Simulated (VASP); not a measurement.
# MgO2 (R-3m) in VASP: notebook

Runs on MgO2. Level: PBEsol. Tasks: single point.

Everything below comes from runs of VASP 6.6.1. Logs are shortened: lines on timing, memory, paths and dates and some standing lists are left out, and cuts for length are marked.

## (1) The cell of the first run

It takes space group R-3m (No. 166, trigonal). Conventional cell: a = 3.306 Å, b = 3.306 Å, c = 10.167 Å, α = 90.00°, β = 90.00°, γ = 120.00°. Mg (site symmetry -3m) has 6 O at 2.14 Å within 2.8 Å. O (site symmetry 3m) has 1 O at 1.45 Å within 1.9 Å.

## (2) Single point, PBEsol (strain +0.030 along x and y, -0.030 along z)

File INCAR:

```
PREC     = Accurate       # precision mode
ENCUT    = 520            # plane-wave cutoff, eV
EDIFF    = 1E-6           # SCF threshold, eV
ISMEAR   = 0              # smearing method
SIGMA    = 0.05           # smearing width, eV
LREAL    = False          # projectors in reciprocal space
LASPH    = True           # aspherical terms in the spheres
NELM     = 60             # most SCF steps
ALGO     = Normal         # electronic algorithm
ISIF     = 2              # what is computed and relaxed
LWAVE    = False          # write WAVECAR
LCHARG   = False          # write CHGCAR
GGA      = PS             # functional
NBANDS   = 14             # bands
```

File KPOINTS:

```
regular mesh
0
Gamma
  12 12 12
```

File POSCAR:

```
MgO2
1.0
    1.6529038465      0.9543044807      3.3891595087
   -1.6529038465      0.9543044807      3.3891595087
    0.0000000000     -1.9086089614      3.3891595087
Mg O
1 2
Direct
    0.0000000000      0.0000000000      0.0000000000
    0.4287860000      0.4287860000      0.4287860000
    0.5712140000      0.5712140000      0.5712140000
```

Potentials or basis: VASP PAW PBE potentials, release 64 (Mg, O).

Launch:

```
$ cat potpaw_PBE.64/Mg/POTCAR potpaw_PBE.64/O/POTCAR > POTCAR
$ mpirun -np 1 vasp_std > vasp.out
```

OUTCAR:

```text
PREC = Accurate
   ENCUT = 520
   EDIFF = 1E-6
   ISMEAR = 0
   LREAL = False
   LASPH = True
   NELM = 60
   ISIF = 2
   GGA = PS

 ion  position               nearest neighbor table
   1  0.000  0.000  0.000-   3 2.14   2 2.14   3 2.14   3 2.14   2 2.14   2 2.14
   2  0.429  0.429  0.429-   3 1.45   1 2.14   1 2.14   1 2.14
   3  0.571  0.571  0.571-   2 1.45   1 2.14   1 2.14   1 2.14

  LATTYP: Found a trigonal (rhomboedric) cell.
 ALAT       =     3.8896259901
 COS(alpha) =     0.6388318127

  Lattice vectors:

 A1 = (   1.6529038465,   0.9543044807,   3.3891595087)
 A2 = (  -1.6529038465,   0.9543044807,   3.3891595087)
 A3 = (   0.0000000000,  -1.9086089614,   3.3891595087)

Analysis of symmetry for initial positions (statically):
=====================================================================
 Subroutine PRICEL returns:
 Original cell was already a primitive cell.

 Routine SETGRP: Setting up the symmetry group for a
 trigonal (rhombohedral) supercell.

 Subroutine GETGRP returns: Found 12 space group operations
 (whereof 12 operations were pure point group operations)
 out of a pool of 12 trial point group operations.

The static configuration has the point symmetry D_3d.

Analysis of symmetry for dynamics (positions and initial velocities):
=====================================================================
 Subroutine PRICEL returns:
 Original cell was already a primitive cell.

 Routine SETGRP: Setting up the symmetry group for a
 trigonal (rhombohedral) supercell.

 Subroutine GETGRP returns: Found 12 space group operations
 (whereof 12 operations were pure point group operations)
 out of a pool of 12 trial point group operations.

The dynamic configuration has the point symmetry D_3d.

 Subroutine INISYM returns: Found 12 space group operations
 (whereof 12 operations are pure point group operations),
 and found     1 'primitive' translations

----------------------------------------------------------------------------------------

                                     Primitive cell

  volume of cell :      32.0758

  direct lattice vectors                    reciprocal lattice vectors
     1.652903847  0.954304481  3.389159509     0.302497935  0.174647264  0.098352802
    -1.652903847  0.954304481  3.389159509    -0.302497935  0.174647264  0.098352802
     0.000000000 -1.908608961  3.389159509     0.000000000 -0.349294528  0.098352802

  length of vectors
     3.889625990  3.889625990  3.889625990     0.362877309  0.362877309  0.362877309

  position of ions in fractional coordinates (direct lattice)
     0.000000000  0.000000000  0.000000000
     0.428786000  0.428786000  0.428786000
     0.571214000  0.571214000  0.571214000

  ion indices of the primitive-cell ions
   primitive index   ion index
                 1           1
                 2           2
                 3           3

----------------------------------------------------------------------------------------

 KPOINTS: regular mesh

Automatic generation of k-mesh.
 Grid dimensions read from file:
 generate k-points for:   12   12   12

 Generating k-lattice:

  Cartesian coordinates                     Fractional coordinates (reciprocal lattice)
     0.025208161  0.014553939  0.008196067     0.083333333 -0.000000000  0.000000000
    -0.025208161  0.014553939  0.008196067    -0.000000000  0.083333333  0.000000000
     0.000000000 -0.029107877  0.008196067     0.000000000  0.000000000  0.083333333

  Length of vectors
     0.030239776  0.030239776  0.030239776

  Shift w.r.t. Gamma in fractional coordinates (k-lattice)
     0.000000000  0.000000000  0.000000000

 Subroutine IBZKPT returns following result:
 ===========================================

 Found    189 irreducible k-points:

 Following reciprocal coordinates:
            Coordinates               Weight
  0.000000  0.000000  0.000000      1.000000
  0.083333 -0.000000  0.000000      6.000000
  0.166667 -0.000000 -0.000000      6.000000
  0.250000  0.000000  0.000000      6.000000
  0.333333 -0.000000  0.000000      6.000000
  0.416667  0.000000  0.000000      6.000000
[... 16 lines left out ...]
  0.500000  0.166667  0.000000     12.000000
 -0.416667  0.166667 -0.000000     12.000000
 [... further k-points ...]
   k-points           NKPTS =    189   k-points in BZ     NKDIM =    189   number of bands    NBANDS=     14
   number of dos      NEDOS =    301   number of ions     NIONS =      3
   total plane-waves  NPLWV =  27000
   dimension x,y,z NGX =    30 NGY =   30 NGZ =   30
   dimension x,y,z NGXF=    60 NGYF=   60 NGZF=   60
   ions per type =               1   2
   NGX,Y,Z   is equivalent  to a cutoff of  12.82, 12.82, 12.82 a.u.
   NGXF,Y,Z  is equivalent  to a cutoff of  25.64, 25.64, 25.64 a.u.
 SYSTEM =  unknown system
   PREC   = accura    normal or accurate (medium, high low for compatibility)
   ISTART =      0    job   : 0-new  1-cont  2-samecut
   ICHARG =      2    charge: 1-file 2-atom 10-const
   ISPIN  =      1    spin polarized calculation?
   LNONCOLLINEAR =      F non collinear calculations
   LSORBIT =      F    spin-orbit coupling
   LASPH  =      T    aspherical Exc in radial PAW
   ENCUT  =  520.0 eV  38.22 Ry    6.18 a.u.   7.23  7.23  7.23*2*pi/ulx,y,z
   NELM   =     60;   NELMIN=  2; NELMDL= -5     # of ELM steps
   EDIFF  = 0.1E-05   stopping-criterion for ELM
   LREAL  =      F    real-space projection
   EDIFFG = 0.1E-04   stopping-criterion for IOM
   NSW    =      0    number of steps for IOM
   IBRION =     -1    ionic relax: 0-MD 1-quasi-New 2-CG
   NFREE  =      0    steps in history (QN), initial steepest desc. (CG)
   ISIF   =      2    stress and relaxation
   ISYM   =      2    0-nonsym 1-usesym 2-fastsym
   POTIM  = 0.5000    time-step for ionic-motion
   TEBEG  =    0.0;   TEEND  =   0.0 temperature during run
   PSTRESS=    0.0 pullay stress
   NELECT =      14.0000    total number of electrons
   NUPDOWN=      -1.0000    fix difference up-down
   EMIN   =  10.00;   EMAX   =-10.00  energy-range for DOS
   EFERMI =   0.00;   METHOD = LEGACY
   ISMEAR =     0;   SIGMA  =   0.05  broadening in eV -4-tet -1-fermi 0-gaus
   EFERMI_NEDOS =   21; number of points for ismear=-14 and -15
   IALGO  =     38    algorithm
   IMIX   =      4    mixing-type and parameters
     AMIX     =   0.40;   BMIX     =  1.00
     AMIX_MAG =   1.60;   BMIX_MAG =  1.00
  volume/ion in A,a.u.               =      10.69        72.15
  Fermi-wavevector in a.u.,A,eV,Ry     =   1.241819  2.346697 20.981735  1.542114
  Thomas-Fermi vector in A             =   2.376200
   LORBIT       =      0    0 simple, 1 ext, 2 COOP (PROOUT), +10 PAW based schemes
   GGA     = PS    functional components
   LHFCALC =     F    Hartree Fock is set to
   AEXX    =    0.0000 exact exchange contribution
   IVDW    =     0    specifies the selected vdW correction
   LEPSILON=     F    determine dielectric tensor
   LRPA    =     F    only Hartree local field effects (RPA)
 non-spin polarized calculation
 Gauss-broadening in eV      SIGMA  =   0.05
  energy-cutoff  :      520.00
  volume of cell :       32.08
 maximum number of plane-waves:       880
 NGX is ok and might be reduce to    30

 number of electron      13.9999999 magnetization

 Free energy of the ion-electron system (eV)
  ---------------------------------------------------
  ext. energy  EPLUGINS =         0.00000000
  ---------------------------------------------------
  free energy    TOTEN  =       -17.10754937 eV

  energy without entropy =      -17.10754937  energy(sigma->0) =      -17.10754937

 E-fermi :   2.8845     XC(G=0): -10.2690

 val. band max:        2.6838786358   @ k =   0.5000   0.5000   0.5000
 cond. band min:       5.4960468099   @ k =   0.3333   0.3333   0.3333
 fundamental gap:      2.8121681741
 Fermi energy:         2.8845174320

 k-point     1 :       0.0000    0.0000    0.0000
  band No.  band energies     occupation
      1     -19.1202      2.00000
      2     -11.5406      2.00000
      3      -5.1597      2.00000
      4      -1.1173      2.00000
      5      -1.1173      2.00000
      6       1.8182      2.00000
      7       1.8182      2.00000
      8       6.4561      0.00000
      9       7.9797      0.00000
     10      14.8468      0.00000
     11      16.4591      0.00000
     12      16.4591      0.00000
     13      16.7151      0.00000
     14      18.1783      0.00000

 k-point     2 :       0.0833   -0.0000    0.0000
  band No.  band energies     occupation
      1     -19.0944      2.00000
      2     -11.5663      2.00000
      3      -5.1132      2.00000
      4      -1.2930      2.00000
      5      -1.1360      2.00000
      6       1.7862      2.00000
      7       1.7918      2.00000
      8       6.6832      0.00000
      9       8.0047      0.00000
     10      14.8348      0.00000
     11      15.7512      0.00000
     12      16.6290      0.00000
     13      16.8563      0.00000
     14      17.9185      0.00000

 k-point     3 :       0.1667   -0.0000   -0.0000
  band No.  band energies     occupation
      1     -19.0230      2.00000
      2     -11.6362      2.00000
      3      -4.9837      2.00000
      4      -1.7449      2.00000
      5      -1.1864      2.00000
      6       1.6994      2.00000
      7       1.7375      2.00000
      8       7.2356      0.00000
      9       8.0974      0.00000
     10      14.5826      0.00000
     11      14.8232      0.00000
     12      17.1284      0.00000
     13      17.1838      0.00000
     14      17.3373      0.00000

 k-point     4 :       0.2500    0.0000    0.0000
  band No.  band energies     occupation
      1     -18.9228      2.00000
      2     -11.7307      2.00000
      3      -4.7956      2.00000
      4      -2.3227      2.00000
      5      -1.2532      2.00000
      6       1.5826      2.00000
      7       1.7047      2.00000
      8       7.6048      0.00000
      9       8.5422      0.00000
     10      13.5428      0.00000
     11      14.8204      0.00000
     12      16.7162      0.00000
     13      17.5965      0.00000
     14      17.9161      0.00000

 k-point     5 :       0.3333   -0.0000    0.0000
  band No.  band energies     occupation
      1     -18.8194      2.00000
      2     -11.8249      2.00000
      3      -4.5721      2.00000
      4      -2.8970      2.00000
      5      -1.3176      2.00000
      6       1.4676      2.00000
      7       1.7192      2.00000
      8       7.5671      0.00000
      9       9.3780      0.00000
     10      12.7125      0.00000
     11      14.7899      0.00000
[... 276 lines left out ...]
 k-point    22 :       0.4167    0.1667    0.0000
  band No.  band energies     occupation
      1     -18.7406      2.00000
      2     -12.0347      2.00000
      3      -4.1430      2.00000
      4      -3.0099      2.00000
      5      -1.6129      2.00000
      6       1.1789      2.00000
      7       2.0508      2.00000
      8       7.2274      0.00000
      9      10.2011      0.00000
     10      12.2205      0.00000
     11      14.2481      0.00000
     12      16.6149      0.00000
     13      17.4871      0.00000
     14      18.9712      0.00000

 k-point    23 :       0.5000    0.1667    0.0000
  band No.  band energies     occupation
      1     -18.6866      2.00000
      2     -12.0336      2.00000
      3      -4.0271      2.00000
      4      -3.3465      2.00000
      5      -1.6913      2.00000
      6       1.1740      2.00000
      7       1.9090      2.00000
      8       7.2644      0.00000
      9      11.0487      0.00000
     10      11.7149      0.00000
     11      14.5034      0.00000
     12      16.6752      0.00000
     13      17.3145      0.00000
     14      18.8299      0.00000

 k-point    24 :      -0.4167    0.1667   -0.0000
  band No.  band energies     occupation
      1     -18.6798      2.00000
      2     -11.9797      2.00000
      3      -4.2097      2.00000
      4      -3.2583      2.00000
      5      -1.7413      2.00000
      6       1.2263      2.00000
      7       1.7195      2.00000
      8       7.3677      0.00000
      9      11.0712      0.00000
     10      11.9134      0.00000
     11      14.7460      0.00000
     12      16.7059      0.00000
     13      17.2224      0.00000
     14      18.6740      0.00000

 [... further k-points ...]

------------------------ aborting loop because EDIFF is reached ----------------------------------------

  FORCE on cell =-STRESS in cart. coord.  units (eV):
  Direction    XX          YY          ZZ          XY          YZ          ZX
  --------------------------------------------------------------------------------------
  -------------------------------------------------------------------------------------
  Total       -2.2608188     -2.2608188      1.6902425      0.0000000      0.0000000      0.0000000
  in kB     -112.9271899   -112.9271899     84.4270838      0.0000000      0.0000000      0.0000000
  external PRESSURE =     -47.1424320 kB  Pullay stress =       0.0000000 kB

 VOLUME and BASIS-vectors are now :
 -----------------------------------------------------------------------------
  energy-cutoff  :      520.00
  volume of cell :       32.08
      direct lattice vectors                 reciprocal lattice vectors
     1.652903847  0.954304481  3.389159509     0.302497935  0.174647264  0.098352802
    -1.652903847  0.954304481  3.389159509    -0.302497935  0.174647264  0.098352802
     0.000000000 -1.908608961  3.389159509     0.000000000 -0.349294528  0.098352802

 POSITION                                       TOTAL-FORCE (eV/Angst)
 -----------------------------------------------------------------------------------
      0.00000      0.00000      0.00000         0.000000      0.000000      0.000000
      0.00000      0.00000      4.35967         0.000000      0.000000     -1.197696
      0.00000      0.00000      5.80781         0.000000      0.000000      1.197696
 -----------------------------------------------------------------------------------
    total drift:                                0.000000     -0.000000      0.000000

  FREE ENERGIE OF THE ION-ELECTRON SYSTEM (eV)
  ---------------------------------------------------
  free  energy   TOTEN  =       -17.1075493685 eV

  energy  without entropy=      -17.1075493685  energy(sigma->0) =      -17.10754937
```

Wall time 1.8 min (1 thread of Intel Xeon Platinum 8488C (Sapphire Rapids), shared host); peak memory 0.23 GiB.

Results:

```
Free energy            : -17.1075 eV
Pressure               : -4.7 GPa
Largest force          : 1.198 eV/Å
Band gap on the k mesh : 2.81 eV (least direct gap 2.87 eV)
```

Forces on the atoms (eV/Å):
```
Mg   0.000  0.000  0.000
O    0.000  0.000 -1.198
O    0.000  0.000  1.198
```

Levels at points of the mesh, in eV from the valence-band top:
```
           k point  band 4  band 5  band 6  band 7  band 8  band 9  band 10  band 11
(0.00, 0.00, 0.00)   -3.80   -3.80   -0.87   -0.87    3.77    5.30    12.16    13.78
(0.50, 0.00, 0.00)   -6.30   -4.06   -1.33   -0.90    4.71    7.84     9.11    12.03
(0.50, 0.50, 0.00)   -5.60   -4.81   -2.05   -0.04    4.10    6.90     9.98    11.93
(0.50, 0.50, 0.50)   -4.33   -4.33    0.00    0.00    2.88    4.13     9.12    12.93
```

Caveat: the cell differs from its parent crystal (strain +0.030 along x and y, -0.030 along z); the stress differs along the axes, from -11 to 8 GPa; the PAW data sets were made with another functional, which shifts forces and pressure a little. A k mesh can miss the band edges.

## (3) Single point, PBEsol (strain +0.015 along x and y, +0.000 along z)

File INCAR:

```
SYSTEM = MgO2
  PREC = Accurate
  ENCUT = 520
  EDIFF = 1E-7
  ISMEAR = 0
  SIGMA = 0.05
  LREAL = .FALSE.
  LASPH = .TRUE.
  NELM = 100
  ALGO = Normal
  ISIF = 2
  LWAVE = .FALSE.
  LCHARG = .FALSE.
  GGA = PS
  NBANDS = 14
```

File KPOINTS:

```
regular mesh
0
G
  12 12 12
  0 0 0
```

File POSCAR:

```
MgO2
1.0
    1.6288324313      0.9404068427      3.4939788749
   -1.6288324313      0.9404068427      3.4939788749
    0.0000000000     -1.8808136853      3.4939788749
Mg O
1 2
Direct
    0.0000000000      0.0000000000      0.0000000000
    0.4287860000      0.4287860000      0.4287860000
    0.5712140000      0.5712140000      0.5712140000
```

Potentials or basis: VASP PAW PBE potentials, release 64 (Mg, O).

Launch:

```
$ cat potpaw_PBE.64/Mg/POTCAR potpaw_PBE.64/O/POTCAR > POTCAR
$ mpirun -np 1 vasp_std > vasp.out
```

It took 1.9 min on 1 thread of Intel Xeon Platinum 8488C (Sapphire Rapids), shared host; peak memory 0.22 GiB.

Results (log left out):

```yaml
Free_energy: -17.1704 eV
Pressure: -7.6 GPa
Largest_force: 0.049 eV/Å
Band_gap_on_the_k_mesh: 2.24 eV
```

Forces in eV/Å, atoms in the order of the input:
```
Mg   0.000  0.000  0.000
O    0.000  0.000 -0.049
O    0.000  0.000  0.049
```

Stress tensor (GPa, compression positive):
```
-8.20  0.00  0.00
 0.00 -8.20  0.00
 0.00  0.00 -6.48
```

Levels at points of the mesh, in eV from the valence-band top:
```csv
k point,band 5,band 6,band 7,band 8,band 9,band 10
"(0.00, 0.00, 0.00)",-3.35,-0.79,-0.79,4.22,4.79,11.83
"(0.50, 0.00, 0.00)",-3.65,-1.25,-1.04,4.14,8.26,9.69
"(0.50, 0.50, 0.00)",-4.34,-2.09,-0.10,3.48,7.47,10.54
"(0.50, 0.50, 0.50)",-3.86,0.00,0.00,2.24,4.68,9.04
```

Caveat: the cell differs from its parent crystal (strain +0.015 along x and y, +0.000 along z); the cell stands under tension; the PAW data sets were made with another functional, which shifts forces and pressure a little. A k mesh can miss the band edges.

## (4) Single point, PBEsol (strain +0.030 along x and y, -0.015 along z)

File INCAR:

```
  PREC = Accurate
  ENCUT = 520
  EDIFF = 1E-6
  ISMEAR = 0
  SIGMA = 0.05
  LREAL = False
  LASPH = True
  NELM = 80
  ALGO = Normal
  ISIF = 2
  LWAVE = False
  LCHARG = False
  GGA = PS
  NBANDS = 14
```

File KPOINTS:

```
regular mesh
0
Gamma
  12 12 12
```

File POSCAR:

```
MgO2
1.0
    1.6529038465      0.9543044807      3.4415691918
   -1.6529038465      0.9543044807      3.4415691918
    0.0000000000     -1.9086089614      3.4415691918
Mg O
1 2
Direct
    0.0000000000      0.0000000000      0.0000000000
    0.4287860000      0.4287860000      0.4287860000
    0.5712140000      0.5712140000      0.5712140000
```

Launch:

```
$ cat potpaw_PBE.64/Mg/POTCAR potpaw_PBE.64/O/POTCAR > POTCAR
$ mpirun -np 1 vasp_std > vasp.out
```

It took 86 s on 1 thread of Intel Xeon Platinum 8488C (Sapphire Rapids), shared host; peak memory 0.22 GiB.

It converged, with:

```yaml
Free_energy: -17.1220 eV
Pressure: -7.4 GPa
Largest_force: 0.658 eV/Å
Band_gap_on_the_k_mesh: 2.56 eV
```

Forces on the atoms (eV/Å):
```
Mg   0.000  0.000  0.000
O    0.000  0.000 -0.658
O    0.000  0.000  0.658
```

Stress tensor (GPa, compression positive):
```
-11.38   0.00   0.00
  0.00 -11.38   0.00
  0.00   0.00   0.50
```

Levels at points of the mesh, in eV from the valence-band top:
```
           k point  band 3  band 4  band 5  band 6  band 7  band 8  band 9  band 10  band 11  band 12
(0.00, 0.00, 0.00)   -7.65   -3.58   -3.58   -0.82   -0.82    3.88    5.04    11.91    13.79    13.93
(0.50, 0.00, 0.00)   -6.69   -6.08   -3.85   -1.28   -0.93    4.44    7.94     9.20    11.99    13.54
(0.50, 0.50, 0.00)   -6.04   -5.39   -4.56   -2.03   -0.05    3.80    7.08    10.09    11.80    12.38
(0.50, 0.50, 0.50)   -4.99   -4.09   -4.09    0.00    0.00    2.56    4.32     8.95    13.09    13.09
```

Caveat: the cell differs from its parent crystal (strain +0.030 along x and y, -0.015 along z); the stress differs along the axes, from -11 to 0 GPa; the PAW data sets were made with another functional, which shifts forces and pressure a little. A k mesh can miss the band edges.

(Continued in part 2 of 2.)
